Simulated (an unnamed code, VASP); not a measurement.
Ca3Ta: VASP beside the unnamed code

The input INCAR:

```
SYSTEM = Ca3Ta
  ALGO = Fast
  EDIFF = 1E-6
  EDIFFG = -0.04
  ENCUT = 600
  GGA = PE
  IBRION = 2
  ISIF = 3
  ISMEAR = 0
  LASPH = .TRUE.
  LCHARG = .FALSE.
  LREAL = .FALSE.
  LWAVE = .FALSE.
  NELM = 100
  NSW = 90
  PREC = Accurate
  SIGMA = 0.1
```

The input KPOINTS:

```
k-points
0
G
  3 3 4
  0 0 0
```

File POSCAR:

```
Ca3Ta
1.0
    6.6622328233      0.0000000000      0.0000000000
   -3.3311164116      5.7696628709      0.0000000000
    0.0000000000      0.0000000000      5.3474697720
Ca Ta
6 2
Direct
    0.8330000000      0.6660000000      0.2500000000
    0.1670000000      0.8330000000      0.7500000000
    0.3340000000      0.1670000000      0.2500000000
    0.1670000000      0.3340000000      0.7500000000
    0.8330000000      0.1670000000      0.2500000000
    0.6660000000      0.8330000000      0.7500000000
    0.3333333333      0.6666666667      0.2500000000
    0.6666666667      0.3333333333      0.7500000000
```

Input for the unnamed code:

```yaml
crystal:
  lattice:
    - [6.6622328233, 0.0, 0.0]
    - [-3.3311164116, 5.7696628709, 0.0]
    - [0.0, 0.0, 5.347469772]
  atoms:
    - { symbol: Ca, position: [0.833, 0.666, 0.25] }
    - { symbol: Ca, position: [0.167, 0.833, 0.75] }
    - { symbol: Ca, position: [0.334, 0.167, 0.25] }
    - { symbol: Ca, position: [0.167, 0.334, 0.75] }
    - { symbol: Ca, position: [0.833, 0.167, 0.25] }
    - { symbol: Ca, position: [0.666, 0.833, 0.75] }
    - { symbol: Ta, position: [0.3333333333, 0.6666666667, 0.25] }
    - { symbol: Ta, position: [0.6666666667, 0.3333333333, 0.75] }
basis:
  ecutwfc: 420
kpoints:
  mp_grid: { grid: [3, 3, 4] }
hamiltonian:
  xc: pbe
scf:
  occupations: { method: gaussian, width: 0.1 }
  lower_state_search: "off"
output:
  forces: true
  stress: true
  eigenvalues: true
relax:
  adjacent_minimum: "off"
  f_tol: 0.04
  max_steps: 70
  cell: { stress_tol: 0.4 }
```

Alike in both runs: task relaxation of cell and atoms; functional PBE; k mesh 3 × 3 × 4; occupations gaussian, width 0.1 eV; no spin polarisation.

```csv
,VASP,unnamed code
version,VASP 6.6.1,unnamed code
potentials or method,"VASP PAW PBE potentials, release 64 (Ca_sv, Ta_pv)","scalar-relativistic, plane waves, PAW"
plane-wave cutoff (eV),600,420
valence electrons in the cell,82,86
```

```tsv
	VASP	unnamed code	unnamed code less VASP
gap on the k mesh at the Fermi level, each at its own relaxed structure (eV)	none	none	-
relaxed volume (Å³/atom)	31.08	30.96	-0.119
relaxed length of the cell vector where the two differ most in proportion (Å)	7.213	7.198	-0.0150
```

A gap of «none» marks a metal or a gap that the smearing closes. VASP's potentials hold 82 valence electrons a cell and the unnamed code's 86, so a difference there can come from the potentials and not from the codes.

The k mesh is coarse, so the values compare programs but aren't converged. Spin-orbit coupling is off throughout. Noted on VASP's run: the volume moved by over 15 %.

Run times:

- unnamed code: 24 s of wall time on 1 thread of an Arm Neoverse V2, started by `dft run input.yaml --threads 1 --pin off --max-ram 2560MiB --backend cpu --events-out ev --progress --plain --runs-dir out`.

Each run was timed once on a shared host, so it is rough. The unnamed code's time covers its whole relaxation, of 5 steps. The unnamed code was a development build.
